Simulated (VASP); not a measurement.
# Zn12S11F (a cell with a defect) in VASP: single point with PBE

Aim: the single point of Zn12S11F (a cell with a defect) with PBE.

Everything below comes from runs of VASP 6.6.1. Logs are shortened: lines on timing, memory, paths and dates and some standing lists are left out, and cuts for length are marked.

## 1. The cell of the first run

The cell holds a defect, 24 atoms: a = 6.621 Å, b = 6.621 Å, c = 12.520 Å, α = 90.00°, β = 90.00°, γ = 120.00°.

## 2. Single point, PBE, collinear spin

The input, INCAR:

```
PREC = Accurate
ENCUT = 520
EDIFF = 1E-6
ISMEAR = -1
SIGMA = 0.01
LREAL = Auto
LASPH = True
NELM = 150
ALGO = Normal
ISIF = 2
LWAVE = False
LCHARG = False
ISPIN = 2
MAGMOM = 0 0 0 0 0 0 0 0 0 0 0 0 0 0 0 0 0 0 0 0 0 0 0 1
LORBIT = 11
GGA = PE
NBANDS = 130
LUSENCCL = False
```

The input, KPOINTS:

```
Automatic mesh
0
Gamma
  3 3 2
```

The input, POSCAR:

```
Zn12S11F
1.0
    5.7340500000      3.3105553110      0.0000000000
   -5.7340500000      3.3105553110      0.0000000000
    0.0000000000      0.0000000000     12.5200000000
Zn S F
12 11 1
Direct
   -0.0009430289     -0.0015952799      0.0025218275
    0.3297804382      0.6616418953      0.0014242754
    0.6623313398      0.3291272653      0.0013926393
    0.0137016911      0.0123082996      0.4966488123
    0.3321309383      0.6582204707      0.4983604480
    0.6571870768      0.3306226040      0.4984506105
    0.3364488291      0.3358978453      0.2544691083
    0.6655670384     -0.0011218221      0.2520736152
   -0.0005109487      0.6649734990      0.2520177313
    0.3259282053      0.9912218130      0.7494254658
    0.6626039784      0.6620131045      0.7512390740
   -0.0080905158      0.3253390933      0.7493799883
    0.0029627185      0.0023463340      0.1917476234
    0.3326299636      0.6645545293      0.1895295825
    0.6651086867      0.3319903557      0.1895415579
   -0.0049104628     -0.0055564354      0.6866888529
    0.3278394330      0.6563657703      0.6855967273
    0.6570149292      0.3271974597      0.6857336790
    0.6613495227     -0.0013603429      0.4383748930
   -0.0012757735      0.6594073510      0.4383196027
    0.3300259011      0.9950872209      0.9381107183
    0.6647346329      0.6640975218      0.9395125245
   -0.0041899539      0.3293890886      0.9380810345
    0.4127898859      0.4132488249      0.4213596082
```

Potentials or basis: VASP PAW PBE potentials, release 64 (Zn, S, F).

Launch:

```console
$ cat potpaw_PBE.64/Zn/POTCAR potpaw_PBE.64/S/POTCAR potpaw_PBE.64/F/POTCAR > POTCAR
$ mpirun -np 1 vasp_std > vasp.out
```

OUTCAR:

```text
PREC = Accurate
   ENCUT = 520
   EDIFF = 1E-6
   ISMEAR = -1
   LREAL = Auto
   LASPH = True
   NELM = 150
   ISIF = 2
   ISPIN = 2
   LORBIT = 11
   GGA = PE

 ion  position               nearest neighbor table
   1  0.999  0.998  0.003-  21 2.35  23 2.35  22 2.35  13 2.37
   2  0.330  0.662  0.001-  22 2.34  23 2.34  21 2.35  14 2.36
   3  0.662  0.329  0.001-  22 2.34  21 2.34  23 2.35  15 2.36
   4  0.014  0.012  0.497-  16 2.38  20 2.40  19 2.40
   5  0.332  0.658  0.498-  24 2.17  20 2.34  19 2.34  17 2.34
   6  0.657  0.331  0.498-  24 2.18  19 2.34  20 2.34  18 2.34
   7  0.336  0.336  0.254-  24 2.15  14 2.33  15 2.34  13 2.34
   8  0.666  0.999  0.252-  19 2.33  15 2.34  14 2.34  13 2.35
   9  0.999  0.665  0.252-  20 2.33  14 2.34  15 2.34  13 2.35
  10  0.326  0.991  0.749-  16 2.34  18 2.35  21 2.36  17 2.36
[... 11 lines left out ...]
  22  0.665  0.664  0.940-   2 2.34   3 2.34   1 2.35  11 2.36
  23  0.996  0.329  0.938-   2 2.34   3 2.35   1 2.35  12 2.36
  24  0.413  0.413  0.421-   7 2.15   5 2.17   6 2.18

  LATTYP: Found a hexagonal cell.
 ALAT       =     6.6211106221
 C/A-ratio  =     1.8909214352

  Lattice vectors:

 A1 = (   5.7340500000,   3.3105553110,   0.0000000000)
 A2 = (  -5.7340500000,   3.3105553110,   0.0000000000)
 A3 = (   0.0000000000,   0.0000000000,  12.5200000000)

Analysis of symmetry for initial positions (statically):
=====================================================================
 Subroutine PRICEL returns:
 Original cell was already a primitive cell.

 Routine SETGRP: Setting up the symmetry group for a
 hexagonal supercell.

 Subroutine GETGRP returns: Found  1 space group operations
 (whereof  1 operations were pure point group operations)
 out of a pool of 24 trial point group operations.

The static configuration has the point symmetry C_1 .

Analysis of symmetry for dynamics (positions and initial velocities):
=====================================================================
 Subroutine PRICEL returns:
 Original cell was already a primitive cell.

 Routine SETGRP: Setting up the symmetry group for a
 hexagonal supercell.

 Subroutine GETGRP returns: Found  1 space group operations
 (whereof  1 operations were pure point group operations)
 out of a pool of 24 trial point group operations.

The dynamic configuration has the point symmetry C_1 .

Analysis of structural, dynamic, and magnetic symmetry:
=====================================================================
 Subroutine PRICEL returns:
 Original cell was already a primitive cell.

 Routine SETGRP: Setting up the symmetry group for a
 hexagonal supercell.

 Subroutine GETGRP returns: Found  1 space group operations
 (whereof  1 operations were pure point group operations)
 out of a pool of 24 trial point group operations.

The overall configuration has the point symmetry C_1 .

 Subroutine INISYM returns: Found  1 space group operations
 (whereof  1 operations are pure point group operations),
 and found     1 'primitive' translations

----------------------------------------------------------------------------------------

                                     Primitive cell

  volume of cell :     475.3316

  direct lattice vectors                    reciprocal lattice vectors
     5.734050000  3.310555311  0.000000000     0.087198403  0.151032064 -0.000000000
    -5.734050000  3.310555311  0.000000000    -0.087198403  0.151032064  0.000000000
     0.000000000  0.000000000 12.520000000     0.000000000 -0.000000000  0.079872204

  length of vectors
     6.621110622  6.621110622 12.520000000     0.174396805  0.174396805  0.079872204

  position of ions in fractional coordinates (direct lattice)
     0.999056971  0.998404720  0.002521827
     0.329780438  0.661641895  0.001424275
     0.662331340  0.329127265  0.001392639
     0.013701691  0.012308300  0.496648812
     0.332130938  0.658220471  0.498360448
     0.657187077  0.330622604  0.498450611
[... 16 lines left out ...]
     0.995810046  0.329389089  0.938081035
     0.412789886  0.413248825  0.421359608

  ion indices of the primitive-cell ions
   primitive index   ion index
                 1           1
                 2           2
                 3           3
                 4           4
                 5           5
                 6           6
[... 16 lines left out ...]
                23          23
                24          24

[... 44 lines left out ...]
   NGX,Y,Z   is equivalent  to a cutoff of  12.55, 12.55, 12.75 a.u.
   NGXF,Y,Z  is equivalent  to a cutoff of  25.11, 25.11, 25.49 a.u.
 SYSTEM =  unknown system
   PREC   = accura    normal or accurate (medium, high low for compatibility)
   ISTART =      0    job   : 0-new  1-cont  2-samecut
   ICHARG =      2    charge: 1-file 2-atom 10-const
   ISPIN  =      2    spin polarized calculation?
   LNONCOLLINEAR =      F non collinear calculations
   LSORBIT =      F    spin-orbit coupling
   LASPH  =      T    aspherical Exc in radial PAW
   ENCUT  =  520.0 eV  38.22 Ry    6.18 a.u.  12.31 12.31 23.28*2*pi/ulx,y,z
   NELM   =    150;   NELMIN=  2; NELMDL= -5     # of ELM steps
   EDIFF  = 0.1E-05   stopping-criterion for ELM
   LREAL  =      T    real-space projection
   EDIFFG = 0.1E-04   stopping-criterion for IOM
   NSW    =      0    number of steps for IOM
   IBRION =     -1    ionic relax: 0-MD 1-quasi-New 2-CG
   NFREE  =      0    steps in history (QN), initial steepest desc. (CG)
   ISIF   =      2    stress and relaxation
   ISYM   =      2    0-nonsym 1-usesym 2-fastsym
   POTIM  = 0.5000    time-step for ionic-motion
   TEBEG  =    0.0;   TEEND  =   0.0 temperature during run
   PSTRESS=    0.0 pullay stress
   NELECT =     217.0000    total number of electrons
   NUPDOWN=      -1.0000    fix difference up-down
   EMIN   =  10.00;   EMAX   =-10.00  energy-range for DOS
   EFERMI =   0.00;   METHOD = LEGACY
   ISMEAR =    -1;   SIGMA  =   0.01  broadening in eV -4-tet -1-fermi 0-gaus
   EFERMI_NEDOS =   21; number of points for ismear=-14 and -15
   IALGO  =     38    algorithm
   IMIX   =      4    mixing-type and parameters
     AMIX     =   0.40;   BMIX     =  1.00
     AMIX_MAG =   1.60;   BMIX_MAG =  1.00
  volume/ion in A,a.u.               =      19.81       133.65
  Fermi-wavevector in a.u.,A,eV,Ry     =   1.260557  2.382108 21.619715  1.589004
  Thomas-Fermi vector in A             =   2.394061
   LORBIT       =     11    0 simple, 1 ext, 2 COOP (PROOUT), +10 PAW based schemes
   GGA     = PE    functional components
   LHFCALC =     F    Hartree Fock is set to
   AEXX    =    0.0000 exact exchange contribution
   IVDW    =     0    specifies the selected vdW correction
   LEPSILON=     F    determine dielectric tensor
   LRPA    =     F    only Hartree local field effects (RPA)
 spin polarized calculation
  energy-cutoff  :      520.00
  volume of cell :      475.33
 maximum number of plane-waves:     12850
 NGX is ok and might be reduce to    50
   NGX = 25   NGY = 25   NGZ = 47

 number of electron     217.0000007 magnetization       0.7777828

 Free energy of the ion-electron system (eV)
  ---------------------------------------------------
  ext. energy  EPLUGINS =         0.00000000
  ---------------------------------------------------
  free energy    TOTEN  =       -79.84993478 eV

  energy without entropy =      -79.84981633  energy(sigma->0) =      -79.84987555

 E-fermi :   3.9470     XC(G=0):  -9.5272

 val. band max:        3.9000262662   @ k =  -0.3333   0.3333   0.0000
 cond. band min:       3.9937181636   @ k =  -0.3333   0.3333   0.5000
 fundamental gap:      0.0936918974
 Fermi energy:         3.9470076770

 spin component 1

 k-point     1 :       0.0000    0.0000    0.0000
  band No.  band energies     occupation
      1     -21.1106      1.00000
      2     -11.2317      1.00000
      3     -10.8919      1.00000
      4     -10.7434      1.00000
      5     -10.3488      1.00000
      6     -10.1967      1.00000
[... 1219 lines left out ...]
    119       6.1105      0.00000
    120       6.2900      0.00000
 Fermi energy:         3.9470076770

 spin component 2

 k-point     1 :       0.0000    0.0000    0.0000
  band No.  band energies     occupation
      1     -21.0606      1.00000
      2     -11.2187      1.00000
      3     -10.8802      1.00000
      4     -10.7165      1.00000
      5     -10.3186      1.00000
      6     -10.1912      1.00000
[... 1219 lines left out ...]
    119       6.1393      0.00000
    120       6.3636      0.00000
 [bands above 120 left out]

------------------------ aborting loop because EDIFF is reached ----------------------------------------

  FORCE on cell =-STRESS in cart. coord.  units (eV):
  Direction    XX          YY          ZZ          XY          YZ          ZX
  --------------------------------------------------------------------------------------
  -------------------------------------------------------------------------------------
  Total        1.9830225      3.4078551      1.5877018     -0.0452920     -0.5549689      0.0055479
  in kB        6.6840792     11.4866939      5.3515905     -0.1526634     -1.8706072      0.0187000
  external PRESSURE =       7.8407879 kB  Pullay stress =       0.0000000 kB

 VOLUME and BASIS-vectors are now :
 -----------------------------------------------------------------------------
  energy-cutoff  :      520.00
  volume of cell :      475.33
      direct lattice vectors                 reciprocal lattice vectors
     5.734050000  3.310555311  0.000000000     0.087198403  0.151032064 -0.000000000
    -5.734050000  3.310555311  0.000000000    -0.087198403  0.151032064  0.000000000
     0.000000000  0.000000000 12.520000000     0.000000000 -0.000000000  0.079872204

 POSITION                                       TOTAL-FORCE (eV/Angst)
 -----------------------------------------------------------------------------------
      0.00374      6.61271      0.03157         0.000383     -0.002244      0.013190
     -1.90291      3.28216      0.01783        -0.002165     -0.000112      0.003774
      1.91061      3.28228      0.01744         0.001697     -0.001309      0.005849
      0.00799      0.08611      6.21804         0.005280      0.031775      0.003119
     -1.86981      3.27861      6.23947         0.002326     -0.003843     -0.002248
      1.87254      3.27020      6.24060        -0.002946      0.003828     -0.003892
[... 16 lines left out ...]
      3.82129      4.38715     11.74477        -0.001663      0.004011     -0.002478
     -0.00263      2.73465      5.27542         0.005409      0.002604      0.012783
 -----------------------------------------------------------------------------------
    total drift:                                0.000140     -0.001112      0.003945

  FREE ENERGIE OF THE ION-ELECTRON SYSTEM (eV)
  ---------------------------------------------------
  free  energy   TOTEN  =       -79.8499347784 eV

  energy  without entropy=      -79.8498163251  energy(sigma->0) =      -79.84987555

 total charge

# of ion       s       p       d       tot
------------------------------------------
    1        0.516   0.462   9.798  10.776
    2        0.517   0.468   9.799  10.785
    3        0.517   0.468   9.799  10.784
    4        0.559   0.345   9.776  10.680
    5        0.501   0.403   9.806  10.710
    6        0.501   0.401   9.805  10.708
[... 16 lines left out ...]
   23        1.316   2.432   0.000   3.748
   24        1.751   4.290   0.000   6.041
--------------------------------------------------
tot         22.452  36.279 117.586 176.316

 magnetization (x)

# of ion       s       p       d       tot
------------------------------------------
    1        0.002   0.001   0.000   0.004
    2        0.001   0.001   0.000   0.002
    3        0.001   0.001   0.000   0.002
    4        0.091   0.043  -0.004   0.130
    5        0.010   0.012   0.001   0.022
    6        0.010   0.012   0.001   0.023
[... 16 lines left out ...]
   23        0.001   0.002   0.000   0.003
   24        0.011   0.012   0.000   0.023
--------------------------------------------------
tot          0.162   0.198  -0.001   0.360
```

Run time: 9.2 min. Hardware: 1 × NVIDIA H100 80GB with 1 thread of AMD EPYC 7R13 (Zen 3), shared host; peak memory 2 GiB.

What came out:

```yaml
Free_energy: -79.8499 eV
Pressure: 0.8 GPa
Largest_force: 0.032 eV/Å
Net_moment: 0.78 μB per cell
Site_moments: Zn +0.00, +0.13, +0.02, -0.00, +0.01 (each value once); S +0.01, +0.00, +0.02, +0.04 (each value once); F +0.02 μB
Valence_electrons_inside_the_program's_atomic_spheres: Zn 10.78, 10.79, 10.68, 10.71, 10.72 (each value once); S 3.74, 3.75 (each value once); F 6.04
```

Forces on the atoms (eV/Å):
```
Zn   0.000 -0.002  0.013
Zn  -0.002  0.000  0.004
Zn   0.002 -0.001  0.006
Zn   0.005  0.032  0.003
Zn   0.002 -0.004 -0.002
Zn  -0.003  0.004 -0.004
Zn   0.000 -0.006  0.007
Zn   0.002  0.001 -0.003
Zn  -0.002  0.000  0.000
Zn   0.001 -0.002 -0.002
Zn   0.000  0.013  0.002
Zn   0.000 -0.001 -0.003
S    0.000 -0.005 -0.013
S   -0.004  0.003 -0.007
S    0.005  0.000 -0.009
S    0.000 -0.019  0.005
S   -0.002  0.001 -0.001
S   -0.001 -0.003 -0.004
S   -0.010 -0.011 -0.002
S   -0.001 -0.007  0.003
S    0.001  0.003 -0.002
S    0.000 -0.004 -0.001
S   -0.002  0.004 -0.002
F    0.005  0.003  0.013
```

Caveat: the k points lie up to 0.37 Å⁻¹ apart.
